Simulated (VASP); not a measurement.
Crystal: TiB.

```
Ti B
1.0
     2.78000    0.00000    0.00000
    -1.39000    2.40755    0.00000
     0.00000    0.00000    4.44800
Ti B
2 2
Direct
  0.00000 0.00000 0.00000
  0.00000 0.00000 0.50000
  0.33333 0.66667 0.25000
  0.66667 0.33333 0.75000
```

- Program: VASP 6.6.1
- Task: relaxation of cell and atoms
- Functional: PBEsol
- Potentials or basis: VASP PAW PBE potentials, release 64 (Ti_sv, B)
- Cutoff: 500 eV
- k mesh: 10 × 10 × 6
- Occupations: fermi-dirac, width 0.05 eV
- Spin: no spin polarisation

At the start: pressure 173.7 GPa; volume 7.44 Å³/atom.

Problem. Where does the relaxation end?

Solution. Over 12 steps the energy falls by 1898.6 meV/atom and the volume is 11.91 Å³/atom (+60.0 %); space group P6_3/mmc (No. 194, to 0.1 Å) before and after.

Step by step:
| step | energy change (eV) | largest force (eV/Å) | pressure (GPa) | volume (Å³) |
| --- | --- | --- | --- | --- |
| 1 | 0.0000 | 0.0000 | 173.69 | 29.77 |
| 2 | -2.7132 | 0.0000 | -33.12 | 79.60 |
| 3 | -7.2682 | 0.0000 | -5.93 | 50.07 |
| 4 | -7.2878 | 0.0000 | -3.27 | 49.12 |
| 5 | -7.2915 | 0.0000 | -1.61 | 48.58 |
| 6 | -7.5439 | 0.0000 | -1.34 | 48.22 |
| 7 | -7.5916 | 0.0000 | -0.93 | 47.95 |
| 8 | -7.5939 | 0.0000 | -0.79 | 47.87 |
| 9 | -7.5939 | 0.0000 | -0.76 | 47.85 |
| 10 | -7.5940 | 0.0000 | 0.69 | 47.45 |
| 11 | -7.5944 | 0.0000 | 0.01 | 47.63 |
| 12 | -7.5945 | 0.0000 | 0.01 | 47.64 |

Final structure:
```cif
data_structure
_symmetry_space_group_name_H-M 'P 1'
_symmetry_Int_Tables_number 1
_cell_length_a 3.0666
_cell_length_b 3.0666
_cell_length_c 5.8494
_cell_angle_alpha 90.000
_cell_angle_beta 90.000
_cell_angle_gamma 120.000
_cell_volume 47.64
loop_
_atom_site_label
_atom_site_type_symbol
_atom_site_fract_x
_atom_site_fract_y
_atom_site_fract_z
_atom_site_occupancy
Ti1 Ti 0.00000 0.00000 0.00000 1
Ti2 Ti 0.00000 0.00000 0.50000 1
B1 B 0.33333 0.66667 0.25000 1
B2 B 0.66667 0.33333 0.75000 1
```

Caveat: the volume moved by over 15 % at a fixed basis, so the end points are rough; the PAW data sets were made with another functional, which shifts forces and pressure a little.

The PBEsol cell relaxation behind this (4 atoms in its input) took 4.8 min of wall time on one MPI rank of Intel Xeon 8481C. Launch command: `mpirun -np 1 vasp_std > vasp.out`. The host was shared with other jobs, which can slow a run.
